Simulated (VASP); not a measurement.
Cs3N, 4 atoms in the cell. Symmetry: Fm-3m, No. 225, cubic system. The conventional cell has a = 8.552 Å, b = 8.552 Å, c = 8.552 Å, α = 90.00°, β = 90.00°, γ = 90.00°. Cs (site symmetry m-3m) has 8 Cs at 3.70 Å and 6 N at 4.28 Å within 4.9 Å. Within 4.9 Å of Cs (site symmetry -43m) lie 10 Cs at 3.70 to 4.28 Å and 4 N at 3.70 Å. Within 4.9 Å of N (site symmetry m-3m) lie 14 Cs at 3.70 to 4.28 Å. The cell was generated, and may not be a known phase.

```yaml
Program: VASP 6.6.1
Task: single point
Functional: PBE
Potentials_or_basis: VASP PAW PBE potentials, release 64 (Cs_sv, N)
Cutoff: 600 eV
k_mesh: 3 × 3 × 3
Occupations: gaussian, width 0.15 eV
Spin: no spin polarisation
Dipole_correction: no
Further_INCAR_settings: ALGO = Normal; EDIFF = 1e-06; NBANDS = 24
```

Potentials or basis: VASP PAW PBE potentials, release 64 (Cs_sv, N).

Launch:

```console
$ cat potpaw_PBE.64/Cs_sv/POTCAR potpaw_PBE.64/N/POTCAR > POTCAR
$ mpirun -np 1 vasp_std > vasp.out
```

Hardware: 1 thread of Intel Xeon 8259CL, on a shared host.

Question: How long does it take, and how much memory?

Answer: Wall time 44 s on 1 thread of Intel Xeon 8259CL (shared host), peak memory 0.31 GiB. Counts: scf iterations 18, k points 4.
